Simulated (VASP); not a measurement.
# As in VASP: single point with PBE

Aim: the single point of As with PBE.

Program: VASP 6.6.1. These are calculated values, not measurements. Logs are shortened: lines on timing, memory, paths and dates and some standing lists are left out, and cuts for length are marked.

### Step 1. The cell of the first run

The cell holds a sheet with vacuum, 2 atoms: a = 3.605 Å, b = 3.605 Å, c = 26.600 Å, α = 90.00°, β = 90.00°, γ = 120.00°.

### Step 2. Single point, PBE

File INCAR:

```
PREC     = Accurate       # precision mode
ENCUT    = 400            # plane-wave cutoff, eV
EDIFF    = 1E-6           # SCF threshold, eV
ISMEAR   = 0              # smearing method
SIGMA    = 0.03           # smearing width, eV
LREAL    = F              # projectors in reciprocal space
LASPH    = T              # aspherical terms in the spheres
NELM     = 120            # most SCF steps
ALGO     = Normal         # electronic algorithm
ISIF     = 2              # what is computed and relaxed
LWAVE    = F              # write WAVECAR
LCHARG   = F              # write CHGCAR
LDIPOL   = T            
IDIPOL   = 3            
DIPOL    = 0.5 0.5 0.289
GGA      = PE             # functional
NBANDS   = 12             # bands
GGA_COMPAT= F            
NELMDL   = -8
```

File KPOINTS:

```
regular mesh
0
Gamma
  12 12 1
```

File POSCAR:

```
As
1.0
    3.6048451408      0.0000000000      0.0000000000
   -1.8024225704      3.1218874686      0.0000000000
    0.0000000000      0.0000000000     26.6000000028
As
2
Direct
    0.3333333333      0.6666666667      0.2633235159
    0.6666666667      0.3333333333      0.3156238524
```

Potentials or basis: VASP PAW PBE potentials, release 64 (As).

Started as:

```console
> cat potpaw_PBE.64/As/POTCAR > POTCAR
> mpirun -np 1 vasp_std > vasp.out
```

OUTCAR:

```text
PREC = Accurate
   ENCUT = 400
   EDIFF = 1E-6
   ISMEAR = 0
   LREAL = F
   LASPH = T
   NELM = 120
   ISIF = 2
   GGA = PE
   NELMDL = -8

 ion  position               nearest neighbor table
   1  0.333  0.667  0.263-   2 2.50   2 2.50   2 2.50
   2  0.667  0.333  0.316-   1 2.50   1 2.50   1 2.50

  LATTYP: Found a hexagonal cell.
 ALAT       =     3.6048451408
 C/A-ratio  =     7.3789577538

  Lattice vectors:

 A1 = (   3.6048451408,   0.0000000000,   0.0000000000)
 A2 = (  -1.8024225704,   3.1218874686,   0.0000000000)
 A3 = (   0.0000000000,   0.0000000000,  26.6000000028)

Analysis of symmetry for initial positions (statically):
=====================================================================
 Subroutine PRICEL returns:
 Original cell was already a primitive cell.

 Routine SETGRP: Setting up the symmetry group for a
 hexagonal supercell.

 Subroutine GETGRP returns: Found 12 space group operations
 (whereof  6 operations were pure point group operations)
 out of a pool of 24 trial point group operations.

The static configuration has the point symmetry C_3v.
 The point group associated with its full space group is D_3d.

Analysis of symmetry for dynamics (positions and initial velocities):
=====================================================================
 Subroutine PRICEL returns:
 Original cell was already a primitive cell.

 Routine SETGRP: Setting up the symmetry group for a
 hexagonal supercell.

 Subroutine GETGRP returns: Found 12 space group operations
 (whereof  6 operations were pure point group operations)
 out of a pool of 24 trial point group operations.

The dynamic configuration has the point symmetry C_3v.
 The point group associated with its full space group is D_3d.

 Subroutine INISYM returns: Found 12 space group operations
 (whereof  6 operations are pure point group operations),
 and found     1 'primitive' translations

----------------------------------------------------------------------------------------

                                     Primitive cell

  volume of cell :     299.3543

  direct lattice vectors                    reciprocal lattice vectors
     3.604845141  0.000000000  0.000000000     0.277404427  0.160159520  0.000000000
    -1.802422570  3.121887469  0.000000000     0.000000000  0.320319041  0.000000000
     0.000000000  0.000000000 26.600000003     0.000000000  0.000000000  0.037593985

  length of vectors
     3.604845141  3.604845141 26.600000003     0.320319041  0.320319041  0.037593985

  position of ions in fractional coordinates (direct lattice)
     0.333333333  0.666666667  0.263323516
     0.666666667  0.333333333  0.315623852

  ion indices of the primitive-cell ions
   primitive index   ion index
                 1           1
                 2           2

----------------------------------------------------------------------------------------

 KPOINTS: regular mesh

Automatic generation of k-mesh.
 Grid dimensions read from file:
 generate k-points for:   12   12    1

 Generating k-lattice:

  Cartesian coordinates                     Fractional coordinates (reciprocal lattice)
     0.023117036  0.013346627  0.000000000     0.083333333  0.000000000  0.000000000
     0.000000000  0.026693253  0.000000000     0.000000000  0.083333333  0.000000000
     0.000000000  0.000000000  0.037593985     0.000000000  0.000000000  1.000000000

  Length of vectors
     0.026693253  0.026693253  0.037593985

  Shift w.r.t. Gamma in fractional coordinates (k-lattice)
     0.000000000  0.000000000  0.000000000

 Subroutine IBZKPT returns following result:
 ===========================================

 Found     19 irreducible k-points:

 Following reciprocal coordinates:
            Coordinates               Weight
  0.000000  0.000000  0.000000      1.000000
  0.083333  0.000000  0.000000      6.000000
  0.166667  0.000000  0.000000      6.000000
  0.250000  0.000000  0.000000      6.000000
  0.333333  0.000000  0.000000      6.000000
  0.416667 -0.000000  0.000000      6.000000
[... 11 lines left out ...]
  0.333333  0.250000  0.000000     12.000000
  0.333333  0.333333  0.000000      2.000000
   k-points           NKPTS =     19   k-points in BZ     NKDIM =     19   number of bands    NBANDS=     12
   number of dos      NEDOS =    301   number of ions     NIONS =      2
   total plane-waves  NPLWV = 103680
   dimension x,y,z NGX =    24 NGY =   24 NGZ =  180
   dimension x,y,z NGXF=    48 NGYF=   48 NGZF=  360
   ions per type =               2
   NGX,Y,Z   is equivalent  to a cutoff of  11.07, 11.07, 11.25 a.u.
   NGXF,Y,Z  is equivalent  to a cutoff of  22.14, 22.14, 22.50 a.u.
 SYSTEM =  unknown system
   PREC   = accura    normal or accurate (medium, high low for compatibility)
   ISTART =      0    job   : 0-new  1-cont  2-samecut
   ICHARG =      2    charge: 1-file 2-atom 10-const
   ISPIN  =      1    spin polarized calculation?
   LNONCOLLINEAR =      F non collinear calculations
   LSORBIT =      F    spin-orbit coupling
   LASPH  =      T    aspherical Exc in radial PAW
   ENCUT  =  400.0 eV  29.40 Ry    5.42 a.u.   5.88  5.88 43.38*2*pi/ulx,y,z
   NELM   =    120;   NELMIN=  2; NELMDL= -8     # of ELM steps
   EDIFF  = 0.1E-05   stopping-criterion for ELM
   LREAL  =      F    real-space projection
   EDIFFG = 0.1E-04   stopping-criterion for IOM
   NSW    =      0    number of steps for IOM
   IBRION =     -1    ionic relax: 0-MD 1-quasi-New 2-CG
   NFREE  =      0    steps in history (QN), initial steepest desc. (CG)
   ISIF   =      2    stress and relaxation
   ISYM   =      2    0-nonsym 1-usesym 2-fastsym
   POTIM  = 0.5000    time-step for ionic-motion
   TEBEG  =    0.0;   TEEND  =   0.0 temperature during run
   PSTRESS=    0.0 pullay stress
   NELECT =      10.0000    total number of electrons
   NUPDOWN=      -1.0000    fix difference up-down
   EMIN   =  10.00;   EMAX   =-10.00  energy-range for DOS
   EFERMI =   0.00;   METHOD = LEGACY
   ISMEAR =     0;   SIGMA  =   0.03  broadening in eV -4-tet -1-fermi 0-gaus
   EFERMI_NEDOS =   21; number of points for ismear=-14 and -15
   IALGO  =     38    algorithm
   IMIX   =      4    mixing-type and parameters
     AMIX     =   0.40;   BMIX     =  1.00
     AMIX_MAG =   1.60;   BMIX_MAG =  1.00
  volume/ion in A,a.u.               =     149.68      1010.07
  Fermi-wavevector in a.u.,A,eV,Ry     =   0.527246  0.996350  3.782256  0.277988
  Thomas-Fermi vector in A             =   1.548319
   LORBIT       =      0    0 simple, 1 ext, 2 COOP (PROOUT), +10 PAW based schemes
   GGA     = PE    functional components
   LHFCALC =     F    Hartree Fock is set to
   AEXX    =    0.0000 exact exchange contribution
   IVDW    =     0    specifies the selected vdW correction
   LEPSILON=     F    determine dielectric tensor
   LRPA    =     F    only Hartree local field effects (RPA)
 non-spin polarized calculation
 Gauss-broadening in eV      SIGMA  =   0.03
  energy-cutoff  :      400.00
  volume of cell :      299.35
 maximum number of plane-waves:      5474
 NGX is ok and might be reduce to    24

 number of electron      10.0000000 magnetization

 dipolmoment           0.000000      0.000000     -0.000004 electrons x Angstroem

 number of electron       9.9999997 magnetization

 dipolmoment           0.000000      0.000000      0.000002 electrons x Angstroem

 Free energy of the ion-electron system (eV)
  ---------------------------------------------------
  ext. energy  EPLUGINS =         0.00000000
  ---------------------------------------------------
  free energy    TOTEN  =        -9.33312274 eV

  energy without entropy =       -9.33312274  energy(sigma->0) =       -9.33312274

 E-fermi :  -3.8050     XC(G=0):  -1.9800

 val. band max:       -3.9746269894   @ k =   0.0000   0.0000   0.0000
 cond. band min:      -2.3395181965   @ k =   0.3333   0.0000   0.0000
 fundamental gap:      1.6351087929
 Fermi energy:        -3.8050123945

 k-point     1 :       0.0000    0.0000    0.0000
  band No.  band energies     occupation
      1     -17.4416      2.00000
      2     -11.1113      2.00000
      3      -4.4908      2.00000
      4      -3.9746      2.00000
      5      -3.9746      2.00000
      6      -2.0277      0.00000
      7      -0.4625      0.00000
      8      -0.4625      0.00000
      9       0.8994      0.00000
     10       1.1464      0.00000
     11       1.5559      0.00000
     12       1.8449      0.00000

 k-point     2 :       0.0833    0.0000    0.0000
  band No.  band energies     occupation
      1     -17.3495      2.00000
      2     -11.0995      2.00000
      3      -4.8659      2.00000
      4      -4.4465      2.00000
      5      -4.1805      2.00000
      6      -1.4026      0.00000
      7      -0.5730      0.00000
      8      -0.2510      0.00000
      9       1.0293      0.00000
     10       1.2568      0.00000
     11       1.6631      0.00000
     12       1.9546      0.00000

 k-point     3 :       0.1667    0.0000    0.0000
  band No.  band energies     occupation
      1     -17.0758      2.00000
      2     -11.1125      2.00000
      3      -6.1792      2.00000
      4      -4.6374      2.00000
      5      -4.3522      2.00000
      6      -1.7051      0.00000
      7       0.1132      0.00000
      8       0.1665      0.00000
      9       1.3597      0.00000
     10       1.5920      0.00000
     11       1.9795      0.00000
     12       2.2743      0.00000
[... 211 lines left out ...]
 k-point    18 :       0.3333    0.2500    0.0000
  band No.  band energies     occupation
      1     -14.5271      2.00000
      2     -13.3057      2.00000
      3      -8.0965      2.00000
      4      -6.4042      2.00000
      5      -5.4952      2.00000
      6      -1.6917      0.00000
      7       0.1491      0.00000
      8       0.7178      0.00000
      9       3.7736      0.00000
     10       4.3969      0.00000
     11       4.6090      0.00000
     12       5.0798      0.00000

 k-point    19 :       0.3333    0.3333    0.0000
  band No.  band energies     occupation
      1     -13.9012      2.00000
      2     -13.9012      2.00000
      3      -8.3264      2.00000
      4      -5.9311      2.00000
      5      -5.9311      2.00000
      6      -1.9348      0.00000
      7       0.6249      0.00000
      8       0.6249      0.00000
      9       4.1238      0.00000
     10       4.9427      0.00000
     11       4.9427      0.00000
     12       5.7318      0.00000

------------------------ aborting loop because EDIFF is reached ----------------------------------------

 vacuum level on the upper side and lower side of the slab       (xc-potential included)        -0.007        -0.007

  FORCE on cell =-STRESS in cart. coord.  units (eV):
  Direction    XX          YY          ZZ          XY          YZ          ZX
  --------------------------------------------------------------------------------------
  -------------------------------------------------------------------------------------
  Total        0.0745543      0.0745543      0.1120014      0.0000000      0.0000000      0.0000000
  in kB        0.3990230      0.3990230      0.5994437      0.0000000      0.0000000      0.0000000
  external PRESSURE =       0.4658299 kB  Pullay stress =       0.0000000 kB

 VOLUME and BASIS-vectors are now :
 -----------------------------------------------------------------------------
  energy-cutoff  :      400.00
  volume of cell :      299.35
      direct lattice vectors                 reciprocal lattice vectors
     3.604845141  0.000000000  0.000000000     0.277404427  0.160159520  0.000000000
    -1.802422570  3.121887469  0.000000000     0.000000000  0.320319041  0.000000000
     0.000000000  0.000000000 26.600000003     0.000000000  0.000000000  0.037593985

 POSITION                                       TOTAL-FORCE (eV/Angst)
 -----------------------------------------------------------------------------------
     -0.00000      2.08126      7.00441        -0.000000      0.000000     -0.085256
      1.80242      1.04063      8.39559         0.000000      0.000000      0.085256
 -----------------------------------------------------------------------------------
    total drift:                                0.000000     -0.000000      0.000005

  FREE ENERGIE OF THE ION-ELECTRON SYSTEM (eV)
  ---------------------------------------------------
  free  energy   TOTEN  =        -9.3331227390 eV

  energy  without entropy=       -9.3331227390  energy(sigma->0) =       -9.33312274

 vacuum level on the upper side and lower side of the slab         1.407         1.407
```

Wall time 52 s (1 thread of Intel Xeon 8481C, shared host); peak memory 0.3 GiB.

Results:

* Free energy: -9.3331 eV
* Largest force: 0.085 eV/Å
* Band gap on the k mesh: 1.64 eV (least direct gap 1.95 eV)

Forces on the atoms (eV/Å):
```
As   0.000  0.000 -0.085
As   0.000  0.000  0.085
```

Levels at points of the mesh, in eV from the valence-band top:
```tsv
k point	band 3	band 4	band 5	band 6	band 7	band 8
(0.00, 0.00, 0.00)	-0.52	0.00	0.00	1.95	3.51	3.51
(0.50, 0.00, 0.00)	-3.38	-1.87	-1.54	1.98	3.18	4.55
```
